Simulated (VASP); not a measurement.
# In2O3 (Ia-3) in VASP: settings compared

In2O3 is run at these levels: PBE, r2SCAN; tasks: single point.

Program: VASP 6.6.1. These are calculated values, not measurements. Logs are shortened: lines on timing, memory, paths and dates and some standing lists are left out, and cuts for length are marked.

**Measured values to compare with.**

“Macro- and microscopic properties of strontium doped indium oxide”, 2014, arxiv:1407.6471 quotes, for a bulk crystal of In2O3: band gap 2.7 ± 0.1 eV (direct).

How close the calculation comes is told below.

### 1 The cell of the first run

Symmetry: Ia-3, No. 206, cubic system. The conventional cell has a = 10.283 Å, b = 10.283 Å, c = 10.283 Å, α = 90.00°, β = 90.00°, γ = 90.00°. In (site symmetry 2) has 6 O at 2.16 to 2.25 Å within 2.9 Å. In (site symmetry -3) has 6 O at 2.21 Å within 2.9 Å. Within 3.0 Å of O (site symmetry 1) lie 4 In at 2.16 to 2.25 Å and 5 O at 2.84 to 3.00 Å.

### 2 Single point, PBE

INCAR

```
SYSTEM = In2O3
PREC     = Accurate       ! precision mode
ENCUT    = 600            ! plane-wave cutoff, eV
EDIFF    = 1E-6           ! SCF threshold, eV
ISMEAR   = 0              ! smearing method
SIGMA    = 0.1            ! smearing width, eV
LREAL    = Auto         
LASPH    = .True.         ! aspherical terms in the spheres
NELM     = 120            ! most SCF steps
ALGO     = Normal         ! electronic algorithm
ISIF     = 2              ! what is computed and relaxed
LWAVE    = .False.        ! write WAVECAR
LCHARG   = .False.        ! write CHGCAR
GGA      = PE             ! functional
NBANDS   = 202            ! bands
GGA_COMPAT= .False.      
KPAR     = 4
```

KPOINTS

```
regular mesh
0
Gamma
  4 4 4
  0 0 0
```

POSCAR

```
In2O3
1.0
   -5.1414414269      5.1414414269      5.1414414269
    5.1414414269     -5.1414414269      5.1414414269
    5.1414414269      5.1414414269     -5.1414414269
In O
16 24
Direct
    0.2500000000      0.2161734512      0.9661734512
    0.7500000000      0.2838265488      0.5338265488
    0.9661734512      0.2500000000      0.2161734512
    0.5338265488      0.7500000000      0.2838265488
    0.2161734512      0.9661734512      0.2500000000
    0.2838265488      0.5338265488      0.7500000000
    0.7500000000      0.7838265488      0.0338265488
    0.2500000000      0.7161734512      0.4661734512
    0.0338265488      0.7500000000      0.7838265488
    0.4661734512      0.2500000000      0.7161734512
    0.7838265488      0.0338265488      0.7500000000
    0.7161734512      0.4661734512      0.2500000000
    0.5000000000      0.5000000000      0.5000000000
    0.5000000000      0.0000000000      0.0000000000
    0.0000000000      0.5000000000      0.0000000000
    0.0000000000      0.0000000000      0.5000000000
    0.5368784348      0.7721303182      0.5443271302
    0.7278031879      0.9925513045      0.9556728698
    0.9631215652      0.5074486955      0.2352518834
    0.7721968121      0.7278696818      0.2647481166
    0.5443271302      0.5368784348      0.7721303182
    0.9556728698      0.7278031879      0.9925513045
    0.2352518834      0.9631215652      0.5074486955
    0.2647481166      0.7721968121      0.7278696818
    0.7721303182      0.5443271302      0.5368784348
    0.9925513045      0.9556728698      0.7278031879
    0.5074486955      0.2352518834      0.9631215652
    0.7278696818      0.2647481166      0.7721968121
    0.4631215652      0.2278696818      0.4556728698
    0.2721968121      0.0074486955      0.0443271302
    0.0368784348      0.4925513045      0.7647481166
    0.2278031879      0.2721303182      0.7352518834
    0.4556728698      0.4631215652      0.2278696818
    0.0443271302      0.2721968121      0.0074486955
    0.7647481166      0.0368784348      0.4925513045
    0.7352518834      0.2278031879      0.2721303182
    0.2278696818      0.4556728698      0.4631215652
    0.0074486955      0.0443271302      0.2721968121
    0.4925513045      0.7647481166      0.0368784348
    0.2721303182      0.7352518834      0.2278031879
```

Potentials or basis: VASP PAW PBE potentials, release 64 (In_d, O).

On the command line:

```console
$ cat potpaw_PBE.64/In_d/POTCAR potpaw_PBE.64/O/POTCAR > POTCAR
$ mpirun -np 4 vasp_std > vasp.out
```

OUTCAR:

```text
SYSTEM = In2O3
   PREC = Accurate
   ENCUT = 600
   EDIFF = 1E-6
   ISMEAR = 0
   LREAL = Auto
   LASPH = .True.
   NELM = 120
   ISIF = 2
   GGA = PE

 ion  position               nearest neighbor table
   1  0.250  0.216  0.966-  33 2.16  34 2.16  30 2.23  32 2.23  26 2.25  27 2.25  14 3.40  16 3.40
                            10 3.42  12 3.42   9 3.42  11 3.42  13 3.89  15 3.89   3 3.90   5 3.90
   2  0.750  0.284  0.534-  35 2.16  36 2.16  31 2.23  29 2.23  25 2.25  28 2.25  13 3.40  15 3.40
                            11 3.42  12 3.42  10 3.42   9 3.42  14 3.89  16 3.89   4 3.90   3 3.90
   3  0.966  0.250  0.216-  37 2.16  38 2.16  34 2.23  36 2.23  18 2.25  19 2.25  15 3.40  14 3.40
                            12 3.42   7 3.42   8 3.42  11 3.42  13 3.89  16 3.89   1 3.90   2 3.90
   4  0.534  0.750  0.284-  39 2.16  40 2.16  35 2.23  33 2.23  17 2.25  20 2.25  13 3.40  16 3.40
                             7 3.42  12 3.42   8 3.42  11 3.42  15 3.89  14 3.89   2 3.90   6 3.90
   5  0.216  0.966  0.250-  29 2.16  30 2.16  38 2.23  40 2.23  22 2.25  23 2.25  15 3.40  16 3.40
                             8 3.42  10 3.42   7 3.42   9 3.42  13 3.89  14 3.89   1 3.90   4 3.90
   6  0.284  0.534  0.750-  31 2.16  32 2.16  39 2.23  37 2.23  21 2.25  24 2.25  13 3.40  14 3.40
                             9 3.42  10 3.42   8 3.42   7 3.42  15 3.89  16 3.89   4 3.90   3 3.90
   7  0.750  0.784  0.034-  21 2.16  22 2.16  18 2.23  20 2.23  38 2.25  39 2.25  14 3.40  16 3.40
                             4 3.42   6 3.42   3 3.42   5 3.42  13 3.89  15 3.89  11 3.90  12 3.90
   8  0.250  0.716  0.466-  23 2.16  24 2.16  19 2.23  17 2.23  37 2.25  40 2.25  13 3.40  15 3.40
                             5 3.42   6 3.42   4 3.42   3 3.42  14 3.89  16 3.89  10 3.90   9 3.90
   9  0.034  0.750  0.784-  25 2.16  26 2.16  22 2.23  24 2.23  30 2.25  31 2.25  15 3.40  14 3.40
[... 37 lines left out ...]
  39  0.493  0.765  0.037-   4 2.16  14 2.21   6 2.23   7 2.25
  40  0.272  0.735  0.228-   4 2.16  15 2.21   5 2.23   8 2.25

  LATTYP: Found a body centered cubic cell.
 ALAT       =    10.2828828538

  Lattice vectors:

 A1 = (  -5.1414414269,   5.1414414269,   5.1414414269)
 A2 = (   5.1414414269,  -5.1414414269,   5.1414414269)
 A3 = (   5.1414414269,   5.1414414269,  -5.1414414269)

Analysis of symmetry for initial positions (statically):
=====================================================================
 Subroutine PRICEL returns:
 Original cell was already a primitive cell.

 Routine SETGRP: Setting up the symmetry group for a
 body centered cubic supercell.

 Subroutine GETGRP returns: Found 24 space group operations
 (whereof  6 operations were pure point group operations)
 out of a pool of 48 trial point group operations.

The static configuration has the point symmetry S_6 .
 The point group associated with its full space group is T_h .

Analysis of symmetry for dynamics (positions and initial velocities):
=====================================================================
 Subroutine PRICEL returns:
 Original cell was already a primitive cell.

 Routine SETGRP: Setting up the symmetry group for a
 body centered cubic supercell.

 Subroutine GETGRP returns: Found 24 space group operations
 (whereof  6 operations were pure point group operations)
 out of a pool of 48 trial point group operations.

The dynamic configuration has the point symmetry S_6 .
 The point group associated with its full space group is T_h .

 Subroutine INISYM returns: Found 24 space group operations
 (whereof  6 operations are pure point group operations),
 and found     1 'primitive' translations

----------------------------------------------------------------------------------------

                                     Primitive cell

  volume of cell :     543.6441

  direct lattice vectors                    reciprocal lattice vectors
    -5.141441427  5.141441427  5.141441427     0.000000000  0.097248993  0.097248993
     5.141441427 -5.141441427  5.141441427     0.097248993  0.000000000  0.097248993
     5.141441427  5.141441427 -5.141441427     0.097248993  0.097248993  0.000000000

  length of vectors
     8.905237776  8.905237776  8.905237776     0.137530844  0.137530844  0.137530844

  position of ions in fractional coordinates (direct lattice)
     0.250000000  0.216173451  0.966173451
     0.750000000  0.283826549  0.533826549
     0.966173451  0.250000000  0.216173451
     0.533826549  0.750000000  0.283826549
     0.216173451  0.966173451  0.250000000
     0.283826549  0.533826549  0.750000000
[... 32 lines left out ...]
     0.492551304  0.764748117  0.036878435
     0.272130318  0.735251883  0.227803188

  ion indices of the primitive-cell ions
   primitive index   ion index
                 1           1
                 2           2
                 3           3
                 4           4
                 5           5
                 6           6
[... 32 lines left out ...]
                39          39
                40          40

----------------------------------------------------------------------------------------

 KPOINTS: regular mesh

Automatic generation of k-mesh.
 Grid dimensions read from file:
 generate k-points for:    4    4    4

 Generating k-lattice:

  Cartesian coordinates                     Fractional coordinates (reciprocal lattice)
     0.000000000  0.024312248  0.024312248     0.250000000  0.000000000  0.000000000
     0.024312248  0.000000000  0.024312248     0.000000000  0.250000000  0.000000000
     0.024312248  0.024312248  0.000000000     0.000000000  0.000000000  0.250000000

  Length of vectors
     0.034382711  0.034382711  0.034382711

  Shift w.r.t. Gamma in fractional coordinates (k-lattice)
     0.000000000  0.000000000  0.000000000

 Subroutine IBZKPT returns following result:
 ===========================================

 Found      8 irreducible k-points:

 Following reciprocal coordinates:
            Coordinates               Weight
  0.000000  0.000000  0.000000      1.000000
  0.250000  0.000000  0.000000     12.000000
  0.500000  0.000000  0.000000      6.000000
  0.250000  0.250000  0.000000     24.000000
  0.250000  0.250000  0.250000      2.000000
 -0.250000  0.250000  0.250000      6.000000
  0.500000  0.500000  0.250000     12.000000
  0.500000  0.500000  0.500000      1.000000
   k-points           NKPTS =      8   k-points in BZ     NKDIM =      8   number of bands    NBANDS=    202
   number of dos      NEDOS =    301   number of ions     NIONS =     40
   total plane-waves  NPLWV = 373248
   dimension x,y,z NGX =    72 NGY =   72 NGZ =   72
   dimension x,y,z NGXF=   144 NGYF=  144 NGZF=  144
   ions per type =              16  24
   NGX,Y,Z   is equivalent  to a cutoff of  13.44, 13.44, 13.44 a.u.
   NGXF,Y,Z  is equivalent  to a cutoff of  26.88, 26.88, 26.88 a.u.
 SYSTEM =  In2O3
   PREC   = accura    normal or accurate (medium, high low for compatibility)
   ISTART =      0    job   : 0-new  1-cont  2-samecut
   ICHARG =      2    charge: 1-file 2-atom 10-const
   ISPIN  =      1    spin polarized calculation?
   LNONCOLLINEAR =      F non collinear calculations
   LSORBIT =      F    spin-orbit coupling
   LASPH  =      T    aspherical Exc in radial PAW
   ENCUT  =  600.0 eV  44.10 Ry    6.64 a.u.  17.79 17.79 17.79*2*pi/ulx,y,z
   NELM   =    120;   NELMIN=  2; NELMDL= -5     # of ELM steps
   EDIFF  = 0.1E-05   stopping-criterion for ELM
   LREAL  =      T    real-space projection
   EDIFFG = 0.1E-04   stopping-criterion for IOM
   NSW    =      0    number of steps for IOM
   IBRION =     -1    ionic relax: 0-MD 1-quasi-New 2-CG
   NFREE  =      0    steps in history (QN), initial steepest desc. (CG)
   ISIF   =      2    stress and relaxation
   ISYM   =      2    0-nonsym 1-usesym 2-fastsym
   POTIM  = 0.5000    time-step for ionic-motion
   TEBEG  =    0.0;   TEEND  =   0.0 temperature during run
   PSTRESS=    0.0 pullay stress
   NELECT =     352.0000    total number of electrons
   NUPDOWN=      -1.0000    fix difference up-down
   EMIN   =  10.00;   EMAX   =-10.00  energy-range for DOS
   EFERMI =   0.00;   METHOD = LEGACY
   ISMEAR =     0;   SIGMA  =   0.10  broadening in eV -4-tet -1-fermi 0-gaus
   EFERMI_NEDOS =   21; number of points for ismear=-14 and -15
   IALGO  =     38    algorithm
   IMIX   =      4    mixing-type and parameters
     AMIX     =   0.40;   BMIX     =  1.00
     AMIX_MAG =   1.60;   BMIX_MAG =  1.00
  volume/ion in A,a.u.               =      13.59        91.72
  Fermi-wavevector in a.u.,A,eV,Ry     =   1.416286  2.676392 27.291448  2.005865
  Thomas-Fermi vector in A             =   2.537636
   LORBIT       =      0    0 simple, 1 ext, 2 COOP (PROOUT), +10 PAW based schemes
   GGA     = PE    functional components
   LHFCALC =     F    Hartree Fock is set to
   AEXX    =    0.0000 exact exchange contribution
   IVDW    =     0    specifies the selected vdW correction
   LEPSILON=     F    determine dielectric tensor
   LRPA    =     F    only Hartree local field effects (RPA)
 non-spin polarized calculation
 Gauss-broadening in eV      SIGMA  =   0.10
  energy-cutoff  :      600.00
  volume of cell :      543.64
 maximum number of plane-waves:     18204
   NGX = 35   NGY = 35   NGZ = 35

 number of electron     352.0000125 magnetization

 Free energy of the ion-electron system (eV)
  ---------------------------------------------------
  ext. energy  EPLUGINS =         0.00000000
  ---------------------------------------------------
  free energy    TOTEN  =      -223.18440547 eV

  energy without entropy =     -223.18440547  energy(sigma->0) =     -223.18440547

 E-fermi :   5.4700     XC(G=0): -10.7683

 val. band max:        4.9544856609   @ k =   0.0000   0.0000   0.0000
 cond. band min:       5.8960141066   @ k =   0.0000   0.0000   0.0000
 fundamental gap:      0.9415284457
 Fermi energy:         5.4699622082

 k-point     1 :       0.0000    0.0000    0.0000
  band No.  band energies     occupation
      1     -12.5403      2.00000
      2     -11.9814      2.00000
      3     -11.9814      2.00000
      4     -11.9121      2.00000
      5     -11.9121      2.00000
      6     -11.9121      2.00000
[... 1517 lines left out ...]
    187      11.3123      0.00000
    188      11.3123      0.00000
 [bands above 188 left out]

------------------------ aborting loop because EDIFF is reached ----------------------------------------

  FORCE on cell =-STRESS in cart. coord.  units (eV):
  Direction    XX          YY          ZZ          XY          YZ          ZX
  --------------------------------------------------------------------------------------
  -------------------------------------------------------------------------------------
  Total        1.6804743      1.6804743      1.6804743     -0.0000000     -0.0000000     -0.0000000
  in kB        4.9525377      4.9525377      4.9525377     -0.0000000     -0.0000000     -0.0000000
  external PRESSURE =       4.9525377 kB  Pullay stress =       0.0000000 kB

 VOLUME and BASIS-vectors are now :
 -----------------------------------------------------------------------------
  energy-cutoff  :      600.00
  volume of cell :      543.64
      direct lattice vectors                 reciprocal lattice vectors
    -5.141441427  5.141441427  5.141441427     0.000000000  0.097248993  0.097248993
     5.141441427 -5.141441427  5.141441427     0.097248993  0.000000000  0.097248993
     5.141441427  5.141441427 -5.141441427     0.097248993  0.097248993  0.000000000

 POSITION                                       TOTAL-FORCE (eV/Angst)
 -----------------------------------------------------------------------------------
      4.79361      5.14144     -2.57072        -0.018441      0.000000     -0.000000
      0.34783      5.14144      2.57072         0.018441     -0.000000      0.000000
     -2.57072      4.79361      5.14144        -0.000000     -0.018441      0.000000
      2.57072      0.34783      5.14144         0.000000      0.018441     -0.000000
      5.14144     -2.57072      4.79361         0.000000     -0.000000     -0.018441
      5.14144      2.57072      0.34783        -0.000000      0.000000      0.018441
[... 32 lines left out ...]
      1.58909     -1.20988      6.27472        -0.002269      0.000151     -0.003463
      3.55235     -1.20988      4.00816         0.002269      0.000151      0.003463
 -----------------------------------------------------------------------------------
    total drift:                               -0.000000     -0.000000      0.000000

  FREE ENERGIE OF THE ION-ELECTRON SYSTEM (eV)
  ---------------------------------------------------
  free  energy   TOTEN  =      -223.1844054686 eV

  energy  without entropy=     -223.1844054686  energy(sigma->0) =     -223.18440547
```

Wall time 11 min (4 MPI ranks of AMD EPYC 7R13 (Zen 3), shared host); peak memory 1.1 GiB.

Results:

| Quantity | Value |
| --- | --- |
| Free energy | -223.1844 eV |
| Pressure | 0.5 GPa |
| Largest force | 0.018 eV/Å |
| Band gap on the k mesh | 0.94 eV |

Forces on the atoms (eV/Å):
```
In  -0.018  0.000  0.000
In   0.018  0.000  0.000
In   0.000 -0.018  0.000
In   0.000  0.018  0.000
In   0.000  0.000 -0.018
In   0.000  0.000  0.018
In   0.018  0.000  0.000
In  -0.018  0.000  0.000
In   0.000  0.018  0.000
In   0.000 -0.018  0.000
In   0.000  0.000  0.018
In   0.000  0.000 -0.018
In   0.000  0.000  0.000
In   0.000  0.000  0.000
In   0.000  0.000  0.000
In   0.000  0.000  0.000
O    0.003 -0.002  0.000
O   -0.003  0.002  0.000
O    0.003  0.002  0.000
O   -0.003 -0.002  0.000
O    0.000  0.003 -0.002
O    0.000 -0.003  0.002
O    0.000  0.003  0.002
O    0.000 -0.003 -0.002
O   -0.002  0.000  0.003
O    0.002  0.000 -0.003
O    0.002  0.000  0.003
O   -0.002  0.000 -0.003
O   -0.003  0.002  0.000
O    0.003 -0.002  0.000
O   -0.003 -0.002  0.000
O    0.003  0.002  0.000
O    0.000 -0.003  0.002
O    0.000  0.003 -0.002
O    0.000 -0.003 -0.002
O    0.000  0.003  0.002
O    0.002  0.000 -0.003
O   -0.002  0.000  0.003
O   -0.002  0.000 -0.003
O    0.002  0.000  0.003
```

Caveat: spin-orbit coupling is left out, which moves the levels of the heavy elements.

[end of part 1 of 2]
